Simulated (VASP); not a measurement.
# Cu12H in VASP: single point with PBE+D3(BJ)

Aim: the single point of Cu12H with PBE+D3(BJ).

Everything below comes from runs of VASP 6.6.1. Logs are shortened: lines on timing, memory, paths and dates and some standing lists are left out, and cuts for length are marked.

## (1) The cell of the first run

The cell holds a slab with vacuum, 13 atoms: a = 5.038 Å, b = 5.038 Å, c = 20.662 Å, α = 90.00°, β = 90.00°, γ = 90.00°.

## (2) Single point, PBE+D3(BJ)

INCAR reads:

```
SYSTEM = Cu12H
ALGO = Normal
DIPOL = 0.5 0.5 0.298
EDIFF = 1E-6
ENCUT = 520
GGA = PE
IDIPOL = 3
ISIF = 2
ISMEAR = 0
IVDW = 12
LASPH = .TRUE.
LCHARG = .FALSE.
LDIPOL = .TRUE.
LREAL = .FALSE.
LWAVE = .FALSE.
NBANDS = 78
NELM = 60
PREC = Accurate
SIGMA = 0.1
```

KPOINTS reads:

```
k-points
0
G
  5 5 1
  0 0 0
```

POSCAR reads:

```
Cu12H
1.0
    5.0378287988      0.0000000000      0.0000000000
    0.0000000000      5.0378287988      0.0000000000
    0.0000000000      0.0000000000     20.6622829064
Cu H
12 1
Direct
    0.2500000000      0.2500000000      0.1935894508
    0.2500000000      0.7500000000      0.1935894508
    0.7500000000      0.2500000000      0.1935894508
    0.7500000000      0.7500000000      0.1935894508
    0.0000000000      0.0000000000      0.2797919997
    0.0000000000      0.5000000000      0.2797919997
    0.5000000000      0.0000000000      0.2797919997
    0.5000000000      0.5000000000      0.2797919997
    0.2500000000      0.2500000000      0.3659945486
    0.2500000000      0.7500000000      0.3659945486
    0.7500000000      0.2500000000      0.3659945486
    0.7500000000      0.7500000000      0.3659945486
    0.2500000000      0.3333333333      0.5160263730
```

Potentials or basis: VASP PAW PBE potentials, release 64 (Cu, H).

On the command line:

```console
$ cat potpaw_PBE.64/Cu/POTCAR potpaw_PBE.64/H/POTCAR > POTCAR
$ mpirun -np 1 vasp_std > vasp.out
```

OUTCAR:

```text
SYSTEM = Cu12H
   EDIFF = 1E-6
   ENCUT = 520
   GGA = PE
   ISIF = 2
   ISMEAR = 0
   IVDW = 12
   LASPH = .TRUE.
   LREAL = .FALSE.
   NELM = 60
   PREC = Accurate
 IVDW          = 12

 ion  position               nearest neighbor table
   1  0.250  0.250  0.194-   5 2.52   6 2.52   7 2.52   8 2.52   2 2.52   3 2.52   2 2.52   3 2.52

   2  0.250  0.750  0.194-   5 2.52   6 2.52   7 2.52   8 2.52   1 2.52   4 2.52   1 2.52   4 2.52

   3  0.750  0.250  0.194-   5 2.52   6 2.52   7 2.52   8 2.52   1 2.52   4 2.52   4 2.52   1 2.52

   4  0.750  0.750  0.194-   5 2.52   6 2.52   7 2.52   8 2.52   2 2.52   3 2.52   3 2.52   2 2.52

   5  0.000  0.000  0.280-   9 2.52  10 2.52  11 2.52  12 2.52   1 2.52   2 2.52   3 2.52   4 2.52
                             6 2.52   7 2.52   6 2.52   7 2.52
   6  0.000  0.500  0.280-   9 2.52  10 2.52  11 2.52  12 2.52   1 2.52   2 2.52   3 2.52   4 2.52
                             5 2.52   8 2.52   5 2.52   8 2.52
   7  0.500  0.000  0.280-   9 2.52  10 2.52  11 2.52  12 2.52   1 2.52   2 2.52   3 2.52   4 2.52
                             5 2.52   8 2.52   8 2.52   5 2.52
   8  0.500  0.500  0.280-   9 2.52  10 2.52  11 2.52  12 2.52   1 2.52   2 2.52   3 2.52   4 2.52
                             6 2.52   7 2.52   7 2.52   6 2.52
   9  0.250  0.250  0.366-   5 2.52   6 2.52   7 2.52   8 2.52  10 2.52  11 2.52  10 2.52  11 2.52

  10  0.250  0.750  0.366-   5 2.52   6 2.52   7 2.52   8 2.52   9 2.52  12 2.52   9 2.52  12 2.52

  11  0.750  0.250  0.366-   5 2.52   6 2.52   7 2.52   8 2.52   9 2.52  12 2.52  12 2.52   9 2.52

  12  0.750  0.750  0.366-   5 2.52   6 2.52   7 2.52   8 2.52  10 2.52  11 2.52  11 2.52  10 2.52

  13  0.250  0.333  0.516-

  LATTYP: Found a simple tetragonal cell.
 ALAT       =     5.0378287988
 C/A-ratio  =     4.1014261762

  Lattice vectors:

 A1 = (   5.0378287988,   0.0000000000,   0.0000000000)
 A2 = (   0.0000000000,   5.0378287988,   0.0000000000)
 A3 = (   0.0000000000,   0.0000000000,  20.6622829064)

Analysis of symmetry for initial positions (statically):
=====================================================================
 Subroutine PRICEL returns:
 Original cell was already a primitive cell.

 Routine SETGRP: Setting up the symmetry group for a
 simple tetragonal supercell.

 Subroutine GETGRP returns: Found  2 space group operations
 (whereof  1 operations were pure point group operations)
 out of a pool of 16 trial point group operations.

The static configuration has the point symmetry C_1 .
 The point group associated with its full space group is C_1h.

Analysis of symmetry for dynamics (positions and initial velocities):
=====================================================================
 Subroutine PRICEL returns:
 Original cell was already a primitive cell.

 Routine SETGRP: Setting up the symmetry group for a
 simple tetragonal supercell.

 Subroutine GETGRP returns: Found  2 space group operations
 (whereof  1 operations were pure point group operations)
 out of a pool of 16 trial point group operations.

The dynamic configuration has the point symmetry C_1 .
 The point group associated with its full space group is C_1h.

 Subroutine INISYM returns: Found  2 space group operations
 (whereof  1 operations are pure point group operations),
 and found     1 'primitive' translations

----------------------------------------------------------------------------------------

                                     Primitive cell

  volume of cell :     524.4029

  direct lattice vectors                    reciprocal lattice vectors
     5.037828799  0.000000000  0.000000000     0.198498210  0.000000000  0.000000000
     0.000000000  5.037828799  0.000000000     0.000000000  0.198498210  0.000000000
     0.000000000  0.000000000 20.662282906     0.000000000  0.000000000  0.048397363

  length of vectors
     5.037828799  5.037828799 20.662282906     0.198498210  0.198498210  0.048397363

  position of ions in fractional coordinates (direct lattice)
     0.250000000  0.250000000  0.193589451
     0.250000000  0.750000000  0.193589451
     0.750000000  0.250000000  0.193589451
     0.750000000  0.750000000  0.193589451
     0.000000000  0.000000000  0.279792000
     0.000000000  0.500000000  0.279792000
     0.500000000  0.000000000  0.279792000
     0.500000000  0.500000000  0.279792000
     0.250000000  0.250000000  0.365994549
     0.250000000  0.750000000  0.365994549
     0.750000000  0.250000000  0.365994549
     0.750000000  0.750000000  0.365994549
     0.250000000  0.333333333  0.516026373

  ion indices of the primitive-cell ions
   primitive index   ion index
                 1           1
                 2           2
                 3           3
                 4           4
                 5           5
                 6           6
                 7           7
                 8           8
                 9           9
                10          10
                11          11
                12          12
                13          13

----------------------------------------------------------------------------------------

 KPOINTS: k-points

Automatic generation of k-mesh.
 Grid dimensions read from file:
 generate k-points for:    5    5    1

 Generating k-lattice:

  Cartesian coordinates                     Fractional coordinates (reciprocal lattice)
     0.039699642  0.000000000  0.000000000     0.200000000  0.000000000  0.000000000
     0.000000000  0.039699642  0.000000000     0.000000000  0.200000000  0.000000000
     0.000000000  0.000000000  0.048397363     0.000000000  0.000000000  1.000000000

  Length of vectors
     0.039699642  0.039699642  0.048397363

  Shift w.r.t. Gamma in fractional coordinates (k-lattice)
     0.000000000  0.000000000  0.000000000

 Subroutine IBZKPT returns following result:
 ===========================================

 Found      9 irreducible k-points:

 Following reciprocal coordinates:
            Coordinates               Weight
  0.000000  0.000000  0.000000      1.000000
  0.200000  0.000000  0.000000      2.000000
  0.000000  0.200000  0.000000      2.000000
  0.400000  0.000000  0.000000      2.000000
  0.000000  0.400000  0.000000      2.000000
  0.200000  0.200000  0.000000      4.000000
  0.400000  0.200000  0.000000      4.000000
 -0.200000  0.400000  0.000000      4.000000
  0.400000  0.400000  0.000000      4.000000
   k-points           NKPTS =      9   k-points in BZ     NKDIM =      9   number of bands    NBANDS=     78
   number of dos      NEDOS =    301   number of ions     NIONS =     13
   total plane-waves  NPLWV = 256000
   dimension x,y,z NGX =    40 NGY =   40 NGZ =  160
   dimension x,y,z NGXF=    80 NGYF=   80 NGZF=  320
   ions per type =              12   1
   NGX,Y,Z   is equivalent  to a cutoff of  13.20, 13.20, 12.87 a.u.
   NGXF,Y,Z  is equivalent  to a cutoff of  26.40, 26.40, 25.75 a.u.
 SYSTEM =  Cu12H
   PREC   = accura    normal or accurate (medium, high low for compatibility)
   ISTART =      0    job   : 0-new  1-cont  2-samecut
   ICHARG =      2    charge: 1-file 2-atom 10-const
   ISPIN  =      1    spin polarized calculation?
   LNONCOLLINEAR =      F non collinear calculations
   LSORBIT =      F    spin-orbit coupling
   LASPH  =      T    aspherical Exc in radial PAW
   ENCUT  =  520.0 eV  38.22 Ry    6.18 a.u.   9.37  9.37 38.42*2*pi/ulx,y,z
   NELM   =     60;   NELMIN=  2; NELMDL= -5     # of ELM steps
   EDIFF  = 0.1E-05   stopping-criterion for ELM
   LREAL  =      F    real-space projection
   EDIFFG = 0.1E-04   stopping-criterion for IOM
   NSW    =      0    number of steps for IOM
   IBRION =     -1    ionic relax: 0-MD 1-quasi-New 2-CG
   NFREE  =      0    steps in history (QN), initial steepest desc. (CG)
   ISIF   =      2    stress and relaxation
   ISYM   =      2    0-nonsym 1-usesym 2-fastsym
   POTIM  = 0.5000    time-step for ionic-motion
   TEBEG  =    0.0;   TEEND  =   0.0 temperature during run
   PSTRESS=    0.0 pullay stress
   NELECT =     133.0000    total number of electrons
   NUPDOWN=      -1.0000    fix difference up-down
   EMIN   =  10.00;   EMAX   =-10.00  energy-range for DOS
   EFERMI =   0.00;   METHOD = LEGACY
   ISMEAR =     0;   SIGMA  =   0.10  broadening in eV -4-tet -1-fermi 0-gaus
   EFERMI_NEDOS =   21; number of points for ismear=-14 and -15
   IALGO  =     38    algorithm
   IMIX   =      4    mixing-type and parameters
     AMIX     =   0.40;   BMIX     =  1.00
     AMIX_MAG =   1.60;   BMIX_MAG =  1.00
  volume/ion in A,a.u.               =      40.34       272.22
  Fermi-wavevector in a.u.,A,eV,Ry     =   1.036264  1.958255 14.610517  1.073843
  Thomas-Fermi vector in A             =   2.170646
   LORBIT       =      0    0 simple, 1 ext, 2 COOP (PROOUT), +10 PAW based schemes
   GGA     = PE    functional components
   LHFCALC =     F    Hartree Fock is set to
   AEXX    =    0.0000 exact exchange contribution
   IVDW    =    12    specifies the selected vdW correction
   LEPSILON=     F    determine dielectric tensor
   LRPA    =     F    only Hartree local field effects (RPA)
 non-spin polarized calculation
 Gauss-broadening in eV      SIGMA  =   0.10
  energy-cutoff  :      520.00
  volume of cell :      524.40
 maximum number of plane-waves:     14177
 NGX is ok and might be reduce to    40

 dipolmoment           0.000000      0.000000     -0.147086 electrons x Angstroem

 number of electron     132.9999975 magnetization

 dipolmoment           0.000000      0.000000      0.242524 electrons x Angstroem

 Free energy of the ion-electron system (eV)
  ---------------------------------------------------
  ext. energy  EPLUGINS =         0.00000000
  ---------------------------------------------------
  free energy    TOTEN  =       -40.80303333 eV

  energy without entropy =      -40.77836693  energy(sigma->0) =      -40.79070013

 E-fermi :  -1.7514     XC(G=0):  -4.5922

 val. band max:       -1.7567662644   @ k =   0.4000   0.4000   0.0000
 cond. band min:      -1.7323417315   @ k =   0.0000   0.0000   0.0000
 fundamental gap:      0.0244245329
 Fermi energy:        -1.7514403758

 k-point     1 :       0.0000    0.0000    0.0000
  band No.  band energies     occupation
      1     -10.3576      2.00000
      2      -7.7837      2.00000
      3      -6.7533      2.00000
      4      -6.7532      2.00000
      5      -6.5897      2.00000
      6      -6.5102      2.00000
[... 70 lines left out ...]
     77       2.5259      0.00000
     78       2.6932      0.00000

 k-point     2 :       0.2000    0.0000    0.0000
  band No.  band energies     occupation
      1     -10.1151      2.00000
      2      -7.5741      2.00000
      3      -7.2622      2.00000
      4      -6.5921      2.00000
      5      -6.4494      2.00000
      6      -6.4314      2.00000
[... 70 lines left out ...]
     77       2.7843      0.00000
     78       2.9347      0.00000
[... 484 lines left out ...]
     77       3.3087      0.00000
     78       3.6879      0.00000

 k-point     9 :       0.4000    0.4000    0.0000
  band No.  band energies     occupation
      1      -8.5270      2.00000
      2      -7.5883      2.00000
      3      -7.5865      2.00000
      4      -6.8916      2.00000
      5      -6.3774      2.00000
      6      -6.0669      2.00000
[... 70 lines left out ...]
     77       4.4062      0.00000
     78       4.4396      0.00000

------------------------ aborting loop because EDIFF is reached ----------------------------------------

 vacuum level on the upper side and lower side of the slab       (xc-potential included)         0.648        -1.035

 Edisp (eV)   -4.43258

 E8    (eV) :    -1.9951

  FORCE on cell =-STRESS in cart. coord.  units (eV):
  Direction    XX          YY          ZZ          XY          YZ          ZX
  --------------------------------------------------------------------------------------
  -------------------------------------------------------------------------------------
  Total      -4.97252    -5.00272    -2.33960     0.00000    -0.05710     0.00000
  in kB     -15.19225   -15.28450    -7.14805     0.00000    -0.17445     0.00000
  external pressure =      -12.54 kB  Pullay stress =        0.00 kB

 VOLUME and BASIS-vectors are now :
 -----------------------------------------------------------------------------
  energy-cutoff  :      520.00
  volume of cell :      524.40
      direct lattice vectors                 reciprocal lattice vectors
     5.037828799  0.000000000  0.000000000     0.198498210  0.000000000  0.000000000
     0.000000000  5.037828799  0.000000000     0.000000000  0.198498210  0.000000000
     0.000000000  0.000000000 20.662282906     0.000000000  0.000000000  0.048397363

 POSITION                                       TOTAL-FORCE (eV/Angst)
 -----------------------------------------------------------------------------------
      1.25946      1.25946      4.00000         0.000000      0.011835     -0.032197
      1.25946      3.77837      4.00000         0.000000     -0.011201     -0.039026
      3.77837      1.25946      4.00000         0.000000      0.012764     -0.039907
      3.77837      3.77837      4.00000         0.000000     -0.012079     -0.046155
      0.00000      0.00000      5.78114         0.025273      0.013711      0.016927
      0.00000      2.51891      5.78114         0.005633     -0.013023     -0.015363
      2.51891      0.00000      5.78114        -0.025273      0.013711      0.016927
      2.51891      2.51891      5.78114        -0.005633     -0.013023     -0.015363
      1.25946      1.25946      7.56228         0.000000      0.058596      0.611360
      1.25946      3.77837      7.56228         0.000000     -0.045698      0.209821
      3.77837      1.25946      7.56228         0.000000      0.000794      0.173930
      3.77837      3.77837      7.56228         0.000000     -0.000367      0.053465
      1.25946      1.67928     10.66228         0.000000     -0.016019     -0.894420
 -----------------------------------------------------------------------------------
    total drift:                               -0.000000      0.000025     -0.001740

  FREE ENERGIE OF THE ION-ELECTRON SYSTEM (eV)
  ---------------------------------------------------
  free  energy   TOTEN  =       -45.2356108730 eV

  energy  without entropy=      -45.2109444790  energy(sigma->0) =      -45.22327768

 vacuum level on the upper side and lower side of the slab         4.340         2.615
```

Run time: 11 min. Hardware: 1 thread of Intel Xeon 6975P-C (Granite Rapids), shared host; peak memory 0.69 GiB.

What came out:

- Free energy: -45.2356 eV
- Largest force: 0.895 eV/Å
- Band gap on the k mesh: zero (an odd number of electrons rules out a gap without spin polarisation)
- Dispersion energy per atom: -0.341 eV

Forces on the atoms (eV/Å):
```
Cu   0.000  0.012 -0.032
Cu   0.000 -0.011 -0.039
Cu   0.000  0.013 -0.040
Cu   0.000 -0.012 -0.046
Cu   0.025  0.014  0.017
Cu   0.006 -0.013 -0.015
Cu  -0.025  0.014  0.017
Cu  -0.006 -0.013 -0.015
Cu   0.000  0.059  0.611
Cu   0.000 -0.046  0.210
Cu   0.000  0.001  0.174
Cu   0.000  0.000  0.053
H    0.000 -0.016 -0.894
```

The gap in the log of VASP goes by the Fermi energy; the results here count the filled bands.